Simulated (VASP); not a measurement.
RbIn3:

```
CELL_PARAMETERS angstrom
4.80769 0.00000 0.00000
0.00000 4.80769 0.00000
0.00000 0.00000 4.80769
ATOMIC_POSITIONS crystal
Rb 0.00000 0.00000 0.00000
In 0.00000 0.50000 0.50000
In 0.50000 0.00000 0.50000
In 0.50000 0.50000 0.00000
```

| Quantity | Value |
| --- | --- |
| Program | VASP 6.6.1 |
| Task | relaxation of cell and atoms |
| Functional | r2SCAN |
| Potentials or basis | VASP PAW PBE potentials, release 64 (Rb_sv, In_d) |
| Cutoff | 600 eV |
| k mesh | 4 × 4 × 4 |
| Occupations | gaussian, width 0.1 eV |
| Spin | no spin polarisation |

At the start: pressure 4.8 GPa; volume 27.78 Å³/atom.

Q: How do energy, volume and symmetry change on relaxing?

A: Over 3 steps the energy falls by 62.1 meV/atom and the volume is 32.42 Å³/atom (+16.7 %); space group Pm-3m (No. 221, to 0.1 Å) before and after.

Step by step:
```csv
step,energy change (eV),largest force (eV/Å),pressure (GPa),volume (Å³)
1,0.0000,0.0000,4.80,111.12
2,-0.2359,0.0000,0.89,125.06
3,-0.2485,0.0000,0.03,129.67
```

Final structure:
```
Rb In
1.0
     5.06150    0.00000    0.00000
     0.00000    5.06150    0.00000
     0.00000    0.00000    5.06150
Rb In
1 3
Direct
  0.00000 0.00000 0.00000
  0.00000 0.50000 0.50000
  0.50000 0.00000 0.50000
  0.50000 0.50000 0.00000
```

Caveat: the volume moved by over 15 % at a fixed basis, so the end points are rough; the PAW data sets were made with another functional, which shifts forces and pressure a little.

The r2SCAN cell relaxation behind this (4 atoms in its input) needed 11 min on one MPI rank of Intel Xeon (Emerald Rapids). The command was `mpirun -np 1 vasp_std > vasp.out`. The host was shared, so the time is rough.
